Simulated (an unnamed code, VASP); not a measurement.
ScTe2 in VASP and in the unnamed code

INCAR

```
ALGO = Normal
EDIFF = 1E-6
ENCUT = 520
GGA = PE
ISIF = 2
ISMEAR = 0
LASPH = True
LCHARG = False
LREAL = False
LWAVE = False
NBANDS = 18
NELM = 60
PREC = Accurate
SIGMA = 0.05
```

KPOINTS

```
k-points
0
Gamma
  8 8 8
```

File POSCAR:

```
ScTe2
1.0
    0.0460389271      3.5615934678      3.5306624746
    3.5743403136      0.0025672543      3.5741341473
    3.5737898644      3.6045146912      0.0031177036
Sc Te
1 2
Direct
   -0.0007432639      0.0012344283      0.0040776565
    0.2532400419      0.2515507330      0.2391363151
    0.7475032220      0.7472148387      0.7567860285
```

Input for the unnamed code:

```yaml
crystal:
  lattice:
    - [0.0460389271, 3.5615934678, 3.5306624746]
    - [3.5743403136, 0.0025672543, 3.5741341473]
    - [3.5737898644, 3.6045146912, 0.0031177036]
  atoms:
    - { symbol: Sc, position: [-0.0007432639, 0.0012344283, 0.0040776565] }
    - { symbol: Te, position: [0.2532400419, 0.251550733, 0.2391363151] }
    - { symbol: Te, position: [0.747503222, 0.7472148387, 0.7567860285] }
basis:
  ecutwfc: 420
  ecutrho_ratio: 4
kpoints:
  mp_grid: { grid: [8, 8, 8] }
hamiltonian:
  xc: pbe
scf:
  occupations: { method: gaussian, width: 0.05 }
output:
  forces: true
  stress: true
  eigenvalues: true
```

Change from the starting cell: all atoms moved at random (sigma 0.03 Å), cell strained at random (1 %).

Alike in both runs: task single point; functional PBE; k mesh 8 × 8 × 8; occupations gaussian, width 0.05 eV; no spin polarisation.

|  | VASP | unnamed code |
| --- | --- | --- |
| version | VASP 6.6.1 | unnamed code |
| potentials or method | VASP PAW PBE potentials, release 64 (Sc_sv, Te), cutoff 520 eV | scalar-relativistic, plane waves, PAW |
| valence electrons in the cell | 23 | 43 |

The unnamed code gave:

* gap on the k mesh at the Fermi level (eV): none
* pressure (GPa): 0.1
* traceless stress, the component that is largest in VASP (GPa): 0.59
* rms of the force components (eV/Å): 0.104

**Question.** Which values does VASP return?

**Answer.** gap on the k mesh at the Fermi level (eV): none; pressure (GPa): 0.2; traceless stress, the component that is largest in VASP (GPa): 0.59; rms of the force components (eV/Å): 0.104.

Atom by atom the forces differ by 0.001 eV/Å (rms over components). A gap of «none» marks a metal or a gap that the smearing closes. The functional is the same, so the differences come from potentials, cutoffs and numerics. VASP's potentials hold 23 valence electrons a cell and the unnamed code's 43, so a difference there can come from the potentials and not from the codes.

Spin-orbit coupling is off throughout.

How long it took:

|  | VASP | unnamed code |
| --- | --- | --- |
| wall time | not given | 27 s |
| run on | 1 core | 2 threads |
| processor | Intel Xeon 6975P-C (Granite Rapids) | Arm Neoverse V2 |
| launch command | `mpirun -np 1 vasp_std > vasp.out` | `dft run input.yaml --threads 2 --pin off --max-ram 2662MiB --backend cpu --events-out ev --progress --plain --runs-dir out` |

Each run was timed once on a host shared with other jobs, which can slow it. A time includes anything else that the run computed. The unnamed code was a development build. These times show the scale of the cost.
